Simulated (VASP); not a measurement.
# CdS (F-43m) in VASP: further runs

CdS is run at these levels: r2SCAN; tasks: single point.

All numbers are computed with VASP 6.6.1; they aren't measurements. Logs are shortened: lines on timing, memory, paths and dates and some standing lists are left out, and cuts for length are marked.

**1. The cell of the first run**

Symmetry: F-43m, No. 216, cubic system. Conventional cell: a = 5.825 Å, b = 5.825 Å, c = 5.825 Å, α = 90.00°, β = 90.00°, γ = 90.00°. Within 3.3 Å of Cd (site symmetry -43m) lie 4 S at 2.52 Å. Within 3.3 Å of S (site symmetry -43m) lie 4 Cd at 2.52 Å.

**2. Single point, r2SCAN**

File POSCAR:

```
CdS
1.0
    0.0000000000      2.9125000000      2.9125000000
    2.9125000000      0.0000000000      2.9125000000
    2.9125000000      2.9125000000      0.0000000000
Cd S
1 1
Direct
    0.0000000000      0.0000000000      0.0000000000
    0.2500000000      0.2500000000      0.2500000000
```

File INCAR.step1:

```
SYSTEM = CdS
  PREC = Accurate
  ENCUT = 550
  ISMEAR = 0
  SIGMA = 0.1
  LREAL = .False.
  LASPH = .True.
  NELM = 120
  NBANDS = 16
  GGA = PE
  ALGO = Normal
  EDIFF = 1E-5
  LWAVE = .True.
  LCHARG = .False.
  GGA_COMPAT = .False.
```

File INCAR.step2:

```
SYSTEM = CdS
  PREC = Accurate
  ENCUT = 550
  EDIFF = 1E-6
  ISMEAR = 0
  SIGMA = 0.1
  LREAL = .False.
  LASPH = .True.
  NELM = 120
  ALGO = Normal
  ISIF = 2
  LWAVE = .False.
  LCHARG = .True.
  METAGGA = R2SCAN
  LMIXTAU = .True.
  LELF = .True.
  LVHAR = .True.
  NBANDS = 16
  ISTART = 1
  GGA_COMPAT = .False.
```

File KPOINTS:

```
regular mesh
0
Gamma
  6 6 6
  0 0 0
```

Potentials or basis: VASP PAW PBE potentials, release 64 (Cd, S).

Run with:

```bash
$ cat potpaw_PBE.64/Cd/POTCAR potpaw_PBE.64/S/POTCAR > POTCAR
$ cp INCAR.step1 INCAR
$ mpirun -np 1 vasp_std > vasp.out
$ cp INCAR.step2 INCAR
$ mpirun -np 1 vasp_std > vasp.out
```

OUTCAR:

```text
SYSTEM = CdS
   PREC = Accurate
   ENCUT = 550
   EDIFF = 1E-6
   ISMEAR = 0
   LREAL = .False.
   LASPH = .True.
   NELM = 120
   ISIF = 2
   METAGGA = R2SCAN
   ISTART = 1

 ion  position               nearest neighbor table
   1  0.000  0.000  0.000-   2 2.52   2 2.52   2 2.52   2 2.52
   2  0.250  0.250  0.250-   1 2.52   1 2.52   1 2.52   1 2.52

  LATTYP: Found a face centered cubic cell.
 ALAT       =     5.8250000000

  Lattice vectors:

 A1 = (   0.0000000000,   2.9125000000,   2.9125000000)
 A2 = (   2.9125000000,   0.0000000000,   2.9125000000)
 A3 = (   2.9125000000,   2.9125000000,   0.0000000000)

Analysis of symmetry for initial positions (statically):
=====================================================================
 Subroutine PRICEL returns:
 Original cell was already a primitive cell.

 Routine SETGRP: Setting up the symmetry group for a
 face centered cubic supercell.

 Subroutine GETGRP returns: Found 24 space group operations
 (whereof 24 operations were pure point group operations)
 out of a pool of 48 trial point group operations.

The static configuration has the point symmetry T_d .

Analysis of symmetry for dynamics (positions and initial velocities):
=====================================================================
 Subroutine PRICEL returns:
 Original cell was already a primitive cell.

 Routine SETGRP: Setting up the symmetry group for a
 face centered cubic supercell.

 Subroutine GETGRP returns: Found 24 space group operations
 (whereof 24 operations were pure point group operations)
 out of a pool of 48 trial point group operations.

The dynamic configuration has the point symmetry T_d .

 Subroutine INISYM returns: Found 24 space group operations
 (whereof 24 operations are pure point group operations),
 and found     1 'primitive' translations

----------------------------------------------------------------------------------------

                                     Primitive cell

  volume of cell :      49.4115

  direct lattice vectors                    reciprocal lattice vectors
     0.000000000  2.912500000  2.912500000    -0.171673820  0.171673820  0.171673820
     2.912500000  0.000000000  2.912500000     0.171673820 -0.171673820  0.171673820
     2.912500000  2.912500000  0.000000000     0.171673820  0.171673820 -0.171673820

  length of vectors
     4.118897000  4.118897000  4.118897000     0.297347778  0.297347778  0.297347778

  position of ions in fractional coordinates (direct lattice)
     0.000000000  0.000000000  0.000000000
     0.250000000  0.250000000  0.250000000

  ion indices of the primitive-cell ions
   primitive index   ion index
                 1           1
                 2           2

----------------------------------------------------------------------------------------

 KPOINTS: regular mesh

Automatic generation of k-mesh.
 Grid dimensions read from file:
 generate k-points for:    6    6    6

 Generating k-lattice:

  Cartesian coordinates                     Fractional coordinates (reciprocal lattice)
    -0.028612303  0.028612303  0.028612303     0.166666667  0.000000000  0.000000000
     0.028612303 -0.028612303  0.028612303     0.000000000  0.166666667  0.000000000
     0.028612303  0.028612303 -0.028612303     0.000000000  0.000000000  0.166666667

  Length of vectors
     0.049557963  0.049557963  0.049557963

  Shift w.r.t. Gamma in fractional coordinates (k-lattice)
     0.000000000  0.000000000  0.000000000

 Subroutine IBZKPT returns following result:
 ===========================================

 Found     16 irreducible k-points:

 Following reciprocal coordinates:
            Coordinates               Weight
  0.000000  0.000000  0.000000      1.000000
  0.166667  0.000000  0.000000      8.000000
  0.333333  0.000000  0.000000      8.000000
  0.500000  0.000000  0.000000      4.000000
  0.166667  0.166667  0.000000      6.000000
  0.333333  0.166667  0.000000     24.000000
[... 8 lines left out ...]
 -0.333333  0.333333  0.166667     24.000000
 -0.333333  0.500000  0.166667     12.000000
   k-points           NKPTS =     16   k-points in BZ     NKDIM =     16   number of bands    NBANDS=     16
   number of dos      NEDOS =    301   number of ions     NIONS =      2
   total plane-waves  NPLWV =  32768
   dimension x,y,z NGX =    32 NGY =   32 NGZ =   32
   dimension x,y,z NGXF=    64 NGYF=   64 NGZF=   64
   ions per type =               1   1
   NGX,Y,Z   is equivalent  to a cutoff of  12.92, 12.92, 12.92 a.u.
   NGXF,Y,Z  is equivalent  to a cutoff of  25.83, 25.83, 25.83 a.u.
 SYSTEM =  CdS
   PREC   = accura    normal or accurate (medium, high low for compatibility)
   ISTART =      1    job   : 0-new  1-cont  2-samecut
   ICHARG =      0    charge: 1-file 2-atom 10-const
   ISPIN  =      1    spin polarized calculation?
   LNONCOLLINEAR =      F non collinear calculations
   LSORBIT =      F    spin-orbit coupling
   LASPH  =      T    aspherical Exc in radial PAW
   ENCUT  =  550.0 eV  40.42 Ry    6.36 a.u.   7.88  7.88  7.88*2*pi/ulx,y,z
   NELM   =    120;   NELMIN=  2; NELMDL=  0     # of ELM steps
   EDIFF  = 0.1E-05   stopping-criterion for ELM
   LREAL  =      F    real-space projection
   EDIFFG = 0.1E-04   stopping-criterion for IOM
   NSW    =      0    number of steps for IOM
   IBRION =     -1    ionic relax: 0-MD 1-quasi-New 2-CG
   NFREE  =      0    steps in history (QN), initial steepest desc. (CG)
   ISIF   =      2    stress and relaxation
   ISYM   =      2    0-nonsym 1-usesym 2-fastsym
   POTIM  = 0.5000    time-step for ionic-motion
   TEBEG  =    0.0;   TEEND  =   0.0 temperature during run
   PSTRESS=    0.0 pullay stress
   NELECT =      18.0000    total number of electrons
   NUPDOWN=      -1.0000    fix difference up-down
   EMIN   =  10.00;   EMAX   =-10.00  energy-range for DOS
   EFERMI =   0.00;   METHOD = LEGACY
   ISMEAR =     0;   SIGMA  =   0.10  broadening in eV -4-tet -1-fermi 0-gaus
   EFERMI_NEDOS =   21; number of points for ismear=-14 and -15
   IALGO  =     38    algorithm
   IMIX   =      4    mixing-type and parameters
     AMIX     =   0.40;   BMIX     =  1.00
     AMIX_MAG =   1.60;   BMIX_MAG =  1.00
  volume/ion in A,a.u.               =      24.71       166.72
  Fermi-wavevector in a.u.,A,eV,Ry     =   1.169202  2.209472 18.599633  1.367034
  Thomas-Fermi vector in A             =   2.305679
   LORBIT       =      0    0 simple, 1 ext, 2 COOP (PROOUT), +10 PAW based schemes
   METAGGA = R2SCAN    functional components
   LHFCALC =     F    Hartree Fock is set to
   AEXX    =    0.0000 exact exchange contribution
   IVDW    =     0    specifies the selected vdW correction
   LEPSILON=     F    determine dielectric tensor
   LRPA    =     F    only Hartree local field effects (RPA)
 non-spin polarized calculation
 Gauss-broadening in eV      SIGMA  =   0.10
  energy-cutoff  :      550.00
  volume of cell :       49.41
 maximum number of plane-waves:      1464
   NGX = 15   NGY = 15   NGZ = 15

 number of electron      18.0000004 magnetization

 Free energy of the ion-electron system (eV)
  ---------------------------------------------------
  ext. energy  EPLUGINS =         0.00000000
  ---------------------------------------------------
  free energy    TOTEN  =       -29.67409057 eV

  energy without entropy =      -29.67409057  energy(sigma->0) =      -29.67409057

 E-fermi :   1.5933     XC(G=0):  -9.7541

 val. band max:        1.0880777457   @ k =   0.0000   0.0000   0.0000
 cond. band min:       2.6894058215   @ k =   0.0000   0.0000   0.0000
 fundamental gap:      1.6013280758
 Fermi energy:         1.5933463107

 k-point     1 :       0.0000    0.0000    0.0000
  band No.  band energies     occupation
      1     -11.8148      2.00000
      2      -6.8969      2.00000
      3      -6.8969      2.00000
      4      -6.8969      2.00000
      5      -6.3766      2.00000
      6      -6.3766      2.00000
[... 8 lines left out ...]
     15      13.1053      0.00000
     16      13.1053      0.00000

 k-point     2 :       0.1667    0.0000    0.0000
  band No.  band energies     occupation
      1     -11.7067      2.00000
      2      -6.8568      2.00000
      3      -6.8568      2.00000
      4      -6.7888      2.00000
      5      -6.3771      2.00000
      6      -6.3771      2.00000
[... 8 lines left out ...]
     15      12.2699      0.00000
     16      13.4082      0.00000

 k-point     3 :       0.3333    0.0000    0.0000
  band No.  band energies     occupation
      1     -11.4897      2.00000
      2      -6.7902      2.00000
      3      -6.7902      2.00000
      4      -6.3948      2.00000
      5      -6.3592      2.00000
      6      -6.3592      2.00000
[... 8 lines left out ...]
     15      12.7509      0.00000
     16      12.7509      0.00000

 k-point     4 :       0.5000    0.0000    0.0000
  band No.  band energies     occupation
      1     -11.3818      2.00000
      2      -6.7665      2.00000
      3      -6.7665      2.00000
      4      -6.3378      2.00000
      5      -6.3378      2.00000
      6      -5.9868      2.00000
[... 8 lines left out ...]
     15      14.2806      0.00000
     16      14.2806      0.00000
[... 172 lines left out ...]
 k-point    14 :       0.5000    0.3333    0.1667
  band No.  band energies     occupation
      1     -11.3512      2.00000
      2      -6.6933      2.00000
      3      -6.6839      2.00000
      4      -6.4791      2.00000
      5      -6.3351      2.00000
      6      -6.0806      2.00000
[... 8 lines left out ...]
     15      14.7872      0.00000
     16      15.0624      0.00000

 k-point    15 :      -0.3333    0.3333    0.1667
  band No.  band energies     occupation
      1     -11.2827      2.00000
      2      -6.6858      2.00000
      3      -6.6440      2.00000
      4      -6.4196      2.00000
      5      -6.3576      2.00000
      6      -5.8056      2.00000
[... 8 lines left out ...]
     15      14.2148      0.00000
     16      15.1210      0.00000

 k-point    16 :      -0.3333    0.5000    0.1667
  band No.  band energies     occupation
      1     -11.2492      2.00000
      2      -6.6465      2.00000
      3      -6.6023      2.00000
      4      -6.4625      2.00000
      5      -6.3328      2.00000
      6      -5.7737      2.00000
[... 8 lines left out ...]
     15      14.9905      0.00000
     16      15.0679      0.00000

------------------------ aborting loop because EDIFF is reached ----------------------------------------

  FORCE on cell =-STRESS in cart. coord.  units (eV):
  Direction    XX          YY          ZZ          XY          YZ          ZX
  --------------------------------------------------------------------------------------
  -------------------------------------------------------------------------------------
  Total        0.6419564      0.6419564      0.6419564      0.0000000     -0.0000000      0.0000000
  in kB       20.8155696     20.8155696     20.8155696      0.0000000     -0.0000000      0.0000000
  external PRESSURE =      20.8155696 kB  Pullay stress =       0.0000000 kB

 VOLUME and BASIS-vectors are now :
 -----------------------------------------------------------------------------
  energy-cutoff  :      550.00
  volume of cell :       49.41
      direct lattice vectors                 reciprocal lattice vectors
     0.000000000  2.912500000  2.912500000    -0.171673820  0.171673820  0.171673820
     2.912500000  0.000000000  2.912500000     0.171673820 -0.171673820  0.171673820
     2.912500000  2.912500000  0.000000000     0.171673820  0.171673820 -0.171673820

 POSITION                                       TOTAL-FORCE (eV/Angst)
 -----------------------------------------------------------------------------------
      0.00000      0.00000      0.00000         0.000000     -0.000000      0.000000
      1.45625      1.45625      1.45625        -0.000000      0.000000     -0.000000
 -----------------------------------------------------------------------------------
    total drift:                                0.000000      0.000000      0.000000

  FREE ENERGIE OF THE ION-ELECTRON SYSTEM (eV)
  ---------------------------------------------------
  free  energy   TOTEN  =       -29.6740905709 eV

  energy  without entropy=      -29.6740905709  energy(sigma->0) =      -29.67409057
```

It took 36 s on 1 thread of Intel Xeon 8481C, shared host; peak memory 0.18 GiB.

Results:

- Free energy: -29.6741 eV
- Pressure: 2.1 GPa
- Band gap on the k mesh: 1.60 eV

Levels at points of the mesh, in eV from the valence-band top:
```
           k point  band 6  band 7  band 8  band 9  band 10  band 11  band 12  band 13
(0.00, 0.00, 0.00)   -7.46    0.00    0.00    0.00     1.60     7.07     7.07     7.07
(0.50, 0.00, 0.00)   -7.07   -4.49   -0.77   -0.77     3.48     7.48     7.48     7.91
(0.50, 0.50, 0.00)   -7.01   -4.00   -1.94   -1.94     3.83     4.76     9.82    11.58
```

Caveat: the PAW data sets were made with another functional, which shifts forces and pressure a little.

**3. Single point, r2SCAN**

This run uses another cell than the first one, of 25.40 Å³/atom.

File POSCAR:

```
CdS
1.0
    0.0000000000      2.9394955286      2.9394955286
    2.9394955286      0.0000000000      2.9394955286
    2.9394955286      2.9394955286      0.0000000000
Cd S
1 1
Direct
    0.0000000000      0.0000000000      0.0000000000
    0.2500000000      0.2500000000      0.2500000000
```

File INCAR.step1:

```
  ALGO = Normal
  EDIFF = 1E-5
  ENCUT = 550
  GGA = PE
  GGA_COMPAT = F
  ISMEAR = 0
  LASPH = T
  LCHARG = F
  LREAL = F
  LWAVE = T
  NBANDS = 16
  NELM = 120
  PREC = Accurate
  SIGMA = 0.01
```

File INCAR.step2:

```
  ALGO = Normal
  EDIFF = 1E-6
  ENCUT = 550
  GGA_COMPAT = F
  ISIF = 2
  ISMEAR = 0
  ISTART = 1
  LASPH = T
  LCHARG = F
  LMIXTAU = T
  LREAL = F
  LWAVE = F
  METAGGA = R2SCAN
  NBANDS = 16
  NELM = 120
  PREC = Accurate
  SIGMA = 0.01
```

File KPOINTS:

```
k-points
0
Gamma
  8 8 8
```

Potentials or basis: VASP PAW PBE potentials, release 64 (Cd, S).

Run with:

```bash
$ cat potpaw_PBE.64/Cd/POTCAR potpaw_PBE.64/S/POTCAR > POTCAR
$ cp INCAR.step1 INCAR
$ mpirun -np 1 vasp_std > vasp.out
$ cp INCAR.step2 INCAR
$ mpirun -np 1 vasp_std > vasp.out
```

Run time: 65 s. Hardware: 1 thread of Intel Xeon 8481C, shared host; peak memory 0.19 GiB.

It converged, with:

- Free energy: -29.6860 eV
- Pressure: 0.3 GPa
- Band gap on the k mesh: 1.54 eV

Levels at points of the mesh, in eV from the valence-band top:
```csv
k point,band 5,band 6,band 7,band 8,band 9,band 10,band 11,band 12,band 13,band 14
"(0.00, 0.00, 0.00)",-7.40,-7.40,0.00,0.00,0.00,1.54,7.08,7.08,7.08,11.82
"(0.50, 0.00, 0.00)",-7.37,-7.04,-4.32,-0.73,-0.73,3.44,7.48,7.48,7.83,11.49
"(0.50, 0.50, 0.00)",-7.32,-6.97,-3.87,-1.84,-1.84,3.88,4.73,9.68,11.40,11.40
```

Caveat: the PAW data sets were made with another functional, which shifts forces and pressure a little.
